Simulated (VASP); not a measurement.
Write the native input for VASP 6.6.1 that does the following.

- Task: single point
- Functional: PBE
- Potentials or basis: VASP PAW PBE potentials, release 64 (Ga_d, P)
- Cutoff: 500 eV
- k mesh: 6 × 6 × 6
- Occupations: gaussian, width 0.01 eV
- Spin: no spin polarisation
- Dipole correction: no
- Further INCAR settings: ALGO = Normal; EDIFF = 1e-06; NBANDS = 16

The structure of GaP lies in POSCAR:

```
GaP
1.0
    0.0000000000      2.7252500000      2.7252500000
    2.7252500000      0.0000000000      2.7252500000
    2.7252500000      2.7252500000      0.0000000000
Ga P
1 1
Direct
    0.0091734703     -0.0091734703      0.0091734703
    0.2500000000      0.2500000000      0.2500000000
```

The input as run:

INCAR

```
PREC = Accurate
ENCUT = 500
EDIFF = 1E-6
ISMEAR = 0
SIGMA = 0.01
LREAL = F
LASPH = T
NELM = 120
ALGO = Normal
ISIF = 2
LWAVE = F
LCHARG = F
GGA = PE
NBANDS = 16
GGA_COMPAT = F
```

KPOINTS

```
regular mesh
0
Gamma
  6 6 6
```

Potentials or basis: VASP PAW PBE potentials, release 64 (Ga_d, P).

Launch:

```sh
$ cat potpaw_PBE.64/Ga_d/POTCAR potpaw_PBE.64/P/POTCAR > POTCAR
$ mpirun -np 1 vasp_std > vasp.out
```

Results of the run:

The pressure is 2.5 GPa and the largest force is 0.501 eV/Å. The band gap on the k mesh is 1.44 eV (least direct gap 1.68 eV).

Wall time 27 s on 1 thread of Intel(R) Xeon(R) Platinum 8488C (Sapphire Rapids), on a shared host, peak memory 0.16 GiB.
